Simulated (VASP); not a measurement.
# Cu (Im-3m) in VASP: a series of runs

Runs on Cu. Level: PBE. Tasks: single point.

All numbers are computed with VASP 6.6.1; they aren't measurements. Logs are shortened: lines on timing, memory, paths and dates and some standing lists are left out, and cuts for length are marked.

### 1 The cell of the first run

It takes space group Im-3m (No. 229, cubic). Conventional cell: a = 2.885 Å, b = 2.885 Å, c = 2.885 Å, α = 90.00°, β = 90.00°, γ = 90.00°. Within 3.3 Å of Cu (site symmetry m-3m) lie 14 Cu at 2.50 to 2.88 Å.

This isn't the form of Cu at room conditions, which is fcc.

### 2 Single point, PBE

INCAR

```
SYSTEM = Cu
PREC     = Accurate       ! precision mode
ENCUT    = 520            ! plane-wave cutoff, eV
EDIFF    = 1E-6           ! SCF threshold, eV
ISMEAR   = 0              ! smearing method
SIGMA    = 0.1            ! smearing width, eV
LREAL    = .FALSE.        ! projectors in reciprocal space
LASPH    = .TRUE.         ! aspherical terms in the spheres
NELM     = 100            ! most SCF steps
ALGO     = Fast           ! electronic algorithm
ISIF     = 2              ! what is computed and relaxed
LWAVE    = .FALSE.        ! write WAVECAR
LCHARG   = .FALSE.        ! write CHGCAR
GGA      = PE             ! functional
NBANDS   = 12             ! bands
```

KPOINTS

```
Automatic mesh
0
G
  26 26 26
  0 0 0
```

POSCAR

```
Cu
1.0
   -1.4422942376      1.4422942376      1.4422942376
    1.4422942376     -1.4422942376      1.4422942376
    1.4422942376      1.4422942376     -1.4422942376
Cu
1
Direct
    0.0000000000      0.0000000000      0.0000000000
```

Potentials or basis: VASP PAW PBE potentials, release 64 (Cu).

Started as:

```console
$ cat potpaw_PBE.64/Cu/POTCAR > POTCAR
$ mpirun -np 1 vasp_std > vasp.out
```

OUTCAR:

```text
SYSTEM = Cu
   PREC = Accurate
   ENCUT = 520
   EDIFF = 1E-6
   ISMEAR = 0
   LREAL = .FALSE.
   LASPH = .TRUE.
   NELM = 100
   ISIF = 2
   GGA = PE

 ion  position               nearest neighbor table
   1  0.000  0.000  0.000-

  LATTYP: Found a body centered cubic cell.
 ALAT       =     2.8845884752

  Lattice vectors:

 A1 = (  -1.4422942376,   1.4422942376,   1.4422942376)
 A2 = (   1.4422942376,  -1.4422942376,   1.4422942376)
 A3 = (   1.4422942376,   1.4422942376,  -1.4422942376)

Analysis of symmetry for initial positions (statically):
=====================================================================
 Subroutine PRICEL returns:
 Original cell was already a primitive cell.

 Routine SETGRP: Setting up the symmetry group for a
 body centered cubic supercell.

 Subroutine GETGRP returns: Found 48 space group operations
 (whereof 48 operations were pure point group operations)
 out of a pool of 48 trial point group operations.

The static configuration has the point symmetry O_h .

Analysis of symmetry for dynamics (positions and initial velocities):
=====================================================================
 Subroutine PRICEL returns:
 Original cell was already a primitive cell.

 Routine SETGRP: Setting up the symmetry group for a
 body centered cubic supercell.

 Subroutine GETGRP returns: Found 48 space group operations
 (whereof 48 operations were pure point group operations)
 out of a pool of 48 trial point group operations.

The dynamic configuration has the point symmetry O_h .

 Subroutine INISYM returns: Found 48 space group operations
 (whereof 48 operations are pure point group operations),
 and found     1 'primitive' translations

----------------------------------------------------------------------------------------

                                     Primitive cell

  volume of cell :      12.0011

  direct lattice vectors                    reciprocal lattice vectors
    -1.442294238  1.442294238  1.442294238     0.000000000  0.346669901  0.346669901
     1.442294238 -1.442294238  1.442294238     0.346669901  0.000000000  0.346669901
     1.442294238  1.442294238 -1.442294238     0.346669901  0.346669901  0.000000000

  length of vectors
     2.498126899  2.498126899  2.498126899     0.490265275  0.490265275  0.490265275

  position of ions in fractional coordinates (direct lattice)
     0.000000000  0.000000000  0.000000000

  ion indices of the primitive-cell ions
   primitive index   ion index
                 1           1

----------------------------------------------------------------------------------------

 KPOINTS: Automatic mesh

Automatic generation of k-mesh.
 Grid dimensions read from file:
 generate k-points for:   26   26   26

 Generating k-lattice:

  Cartesian coordinates                     Fractional coordinates (reciprocal lattice)
     0.000000000  0.013333458  0.013333458     0.038461538  0.000000000  0.000000000
     0.013333458  0.000000000  0.013333458     0.000000000  0.038461538  0.000000000
     0.013333458  0.013333458  0.000000000     0.000000000  0.000000000  0.038461538

  Length of vectors
     0.018856357  0.018856357  0.018856357

  Shift w.r.t. Gamma in fractional coordinates (k-lattice)
     0.000000000  0.000000000  0.000000000

 Subroutine IBZKPT returns following result:
 ===========================================

 Found    511 irreducible k-points:

 Following reciprocal coordinates:
            Coordinates               Weight
  0.000000  0.000000  0.000000      1.000000
  0.038462  0.000000  0.000000     12.000000
  0.076923  0.000000  0.000000     12.000000
  0.115385  0.000000  0.000000     12.000000
  0.153846  0.000000  0.000000     12.000000
  0.192308  0.000000  0.000000     12.000000
[... 16 lines left out ...]
  0.346154  0.038462  0.000000     48.000000
  0.384615  0.038462 -0.000000     48.000000
 [... further k-points ...]
   k-points           NKPTS =    511   k-points in BZ     NKDIM =    511   number of bands    NBANDS=     12
   number of dos      NEDOS =    301   number of ions     NIONS =      1
   total plane-waves  NPLWV =   8000
   dimension x,y,z NGX =    20 NGY =   20 NGZ =   20
   dimension x,y,z NGXF=    40 NGYF=   40 NGZF=   40
   ions per type =               1
   NGX,Y,Z   is equivalent  to a cutoff of  13.31, 13.31, 13.31 a.u.
   NGXF,Y,Z  is equivalent  to a cutoff of  26.62, 26.62, 26.62 a.u.
 SYSTEM =  Cu
   PREC   = accura    normal or accurate (medium, high low for compatibility)
   ISTART =      0    job   : 0-new  1-cont  2-samecut
   ICHARG =      2    charge: 1-file 2-atom 10-const
   ISPIN  =      1    spin polarized calculation?
   LNONCOLLINEAR =      F non collinear calculations
   LSORBIT =      F    spin-orbit coupling
   LASPH  =      T    aspherical Exc in radial PAW
   ENCUT  =  520.0 eV  38.22 Ry    6.18 a.u.   4.64  4.64  4.64*2*pi/ulx,y,z
   NELM   =    100;   NELMIN=  2; NELMDL= -5     # of ELM steps
   EDIFF  = 0.1E-05   stopping-criterion for ELM
   LREAL  =      F    real-space projection
[... 7 lines left out ...]
   TEBEG  =    0.0;   TEEND  =   0.0 temperature during run
   PSTRESS=    0.0 pullay stress
   NELECT =      11.0000    total number of electrons
   NUPDOWN=      -1.0000    fix difference up-down
   EMIN   =  10.00;   EMAX   =-10.00  energy-range for DOS
   EFERMI =   0.00;   METHOD = LEGACY
   ISMEAR =     0;   SIGMA  =   0.10  broadening in eV -4-tet -1-fermi 0-gaus
   EFERMI_NEDOS =   21; number of points for ismear=-14 and -15
   IALGO  =     68    algorithm
   IMIX   =      4    mixing-type and parameters
     AMIX     =   0.40;   BMIX     =  1.00
     AMIX_MAG =   1.60;   BMIX_MAG =  1.00
  volume/ion in A,a.u.               =      12.00        80.99
  Fermi-wavevector in a.u.,A,eV,Ry     =   1.590249  3.005135 34.407673  2.528893
  Thomas-Fermi vector in A             =   2.688973
   LORBIT       =      0    0 simple, 1 ext, 2 COOP (PROOUT), +10 PAW based schemes
   GGA     = PE    functional components
   LHFCALC =     F    Hartree Fock is set to
   AEXX    =    0.0000 exact exchange contribution
   IVDW    =     0    specifies the selected vdW correction
   LEPSILON=     F    determine dielectric tensor
   LRPA    =     F    only Hartree local field effects (RPA)
 non-spin polarized calculation
 RMM-DIIS sequential band-by-band and
 Gauss-broadening in eV      SIGMA  =   0.10
  energy-cutoff  :      520.00
  volume of cell :       12.00
 maximum number of plane-waves:       336
   NGX =  9   NGY =  9   NGZ =  9

 number of electron      11.0000003 magnetization

 Free energy of the ion-electron system (eV)
  ---------------------------------------------------
  ext. energy  EPLUGINS =         0.00000000
  ---------------------------------------------------
  free energy    TOTEN  =        -3.69212765 eV

  energy without entropy =       -3.68969989  energy(sigma->0) =       -3.69091377

 E-fermi :   7.3908     XC(G=0): -12.6349

 val. band max:        7.3871392649   @ k =   0.1923   0.1923   0.1154
 cond. band min:       7.3966136687   @ k =  -0.3077   0.4615   0.0769
 fundamental gap:      0.0094744038
 Fermi energy:         7.3908411333

 k-point     1 :       0.0000    0.0000    0.0000
  band No.  band energies     occupation
      1      -1.8355      2.00000
      2       4.3329      2.00000
      3       4.3329      2.00000
      4       4.3329      2.00000
      5       5.3201      2.00000
      6       5.3201      2.00000
      7      32.2953      0.00000
      8      32.2953      0.00000
      9      32.2953      0.00000
     10      35.4605      0.00000
     11      35.4677      0.00000
     12      35.5109      0.00000

 k-point     2 :       0.0385    0.0000    0.0000
  band No.  band energies     occupation
      1      -1.7790      2.00000
      2       4.3224      2.00000
      3       4.3326      2.00000
      4       4.3543      2.00000
      5       5.3097      2.00000
      6       5.3209      2.00000
      7      31.5938      0.00000
      8      32.1347      0.00000
      9      32.1426      0.00000
     10      34.5804      0.00000
     11      34.5934      0.00000
     12      34.7297      0.00000

 k-point     3 :       0.0769    0.0000    0.0000
  band No.  band energies     occupation
      1      -1.6103      2.00000
      2       4.2917      2.00000
      3       4.3307      2.00000
      4       4.4178      2.00000
      5       5.2809      2.00000
      6       5.3233      2.00000
      7      29.9265      0.00000
      8      31.5933      0.00000
      9      31.7389      0.00000
     10      33.3101      0.00000
     11      33.8047      0.00000
     12      34.2747      0.00000
[... 286 lines left out ...]
 k-point    23 :       0.3462    0.0385    0.0000
  band No.  band energies     occupation
      1       2.0341      2.00000
      2       3.7570      2.00000
      3       4.7834      2.00000
      4       5.2505      2.00000
      5       5.4289      2.00000
      6       5.7935      2.00000
      7      15.4103      0.00000
      8      24.9299      0.00000
      9      25.6511      0.00000
     10      29.3389      0.00000
     11      31.8990      0.00000
     12      38.7853      0.00000

 k-point    24 :       0.3846    0.0385   -0.0000
  band No.  band energies     occupation
      1       2.2968      2.00000
      2       3.7038      2.00000
      3       5.1427      2.00000
      4       5.3166      2.00000
      5       5.5410      2.00000
      6       6.0587      2.00000
      7      13.8742      0.00000
      8      24.5294      0.00000
      9      25.1948      0.00000
     10      29.1618      0.00000
     11      31.8203      0.00000
     12      39.6492      0.00000

 [... further k-points ...]
[... 5 lines left out ...]
  --------------------------------------------------------------------------------------
  -------------------------------------------------------------------------------------
  Total        0.0613025      0.0613025      0.0613025     -0.0000000     -0.0000000      0.0000000
  in kB        8.1840245      8.1840245      8.1840245     -0.0000000     -0.0000000      0.0000000
  external PRESSURE =       8.1840245 kB  Pullay stress =       0.0000000 kB

 VOLUME and BASIS-vectors are now :
 -----------------------------------------------------------------------------
  energy-cutoff  :      520.00
  volume of cell :       12.00
      direct lattice vectors                 reciprocal lattice vectors
    -1.442294238  1.442294238  1.442294238     0.000000000  0.346669901  0.346669901
     1.442294238 -1.442294238  1.442294238     0.346669901  0.000000000  0.346669901
     1.442294238  1.442294238 -1.442294238     0.346669901  0.346669901  0.000000000

 POSITION                                       TOTAL-FORCE (eV/Angst)
 -----------------------------------------------------------------------------------
      0.00000      0.00000      0.00000        -0.000000      0.000000     -0.000000
 -----------------------------------------------------------------------------------
    total drift:                                0.000000     -0.000000      0.000000

  FREE ENERGIE OF THE ION-ELECTRON SYSTEM (eV)
  ---------------------------------------------------
  free  energy   TOTEN  =        -3.6921276470 eV

  energy  without entropy=       -3.6896998925  energy(sigma->0) =       -3.69091377
```

Wall time 35 s (1 thread of Intel Xeon 6975P-C (Granite Rapids), shared host); peak memory 0.18 GiB.

What came out:

* Free energy: -3.6921 eV
* Pressure: 0.8 GPa
* Band gap on the k mesh: zero (an odd number of electrons rules out a gap without spin polarisation)

### 3 Single point, PBE

INCAR

```
SYSTEM = Cu
PREC     = Accurate       ! precision mode
ENCUT    = 520            ! plane-wave cutoff, eV
EDIFF    = 1E-7           ! SCF threshold, eV
ISMEAR   = -1             ! smearing method
SIGMA    = 0.15           ! smearing width, eV
LREAL    = .False.        ! projectors in reciprocal space
LASPH    = .True.         ! aspherical terms in the spheres
NELM     = 60             ! most SCF steps
ALGO     = Normal         ! electronic algorithm
ISIF     = 2              ! what is computed and relaxed
LWAVE    = .False.        ! write WAVECAR
LCHARG   = .False.        ! write CHGCAR
GGA      = PE             ! functional
NBANDS   = 12             ! bands
```

KPOINTS

```
regular mesh
0
Gamma
  28 28 28
  0 0 0
```

POSCAR

```
Cu
1.0
   -1.4427786772      1.4427786772      1.4427786772
    1.4427786772     -1.4427786772      1.4427786772
    1.4427786772      1.4427786772     -1.4427786772
Cu
1
Direct
    0.0000000000      0.0000000000      0.0000000000
```

Potentials or basis: VASP PAW PBE potentials, release 64 (Cu).

Started as:

```console
$ cat potpaw_PBE.64/Cu/POTCAR > POTCAR
$ mpirun -np 1 vasp_std > vasp.out
```

Wall time 35 s (1 thread of Intel Xeon 6975P-C (Granite Rapids), shared host); peak memory 0.19 GiB.

The run converged. Its results:

| Property | Result |
| --- | --- |
| Free energy | -3.7042 eV |
| Pressure | 0.5 GPa |
| Band gap on the k mesh | zero (an odd number of electrons rules out a gap without spin polarisation) |

Levels at points of the mesh, in eV from the Fermi level:
| k point | band 2 | band 3 | band 4 | band 5 | band 6 | band 7 | band 8 | band 9 |
| --- | --- | --- | --- | --- | --- | --- | --- | --- |
| (0.00, 0.00, 0.00) | -3.05 | -3.05 | -3.05 | -2.07 | -2.07 | 24.90 | 24.90 | 24.90 |
| (0.50, 0.00, 0.00) | -3.74 | -2.11 | -1.96 | -1.36 | -0.54 | 4.25 | 17.34 | 17.35 |
| (0.50, 0.50, 0.50) | -4.53 | -1.52 | -1.52 | -1.52 | 8.12 | 8.12 | 8.12 | 13.47 |
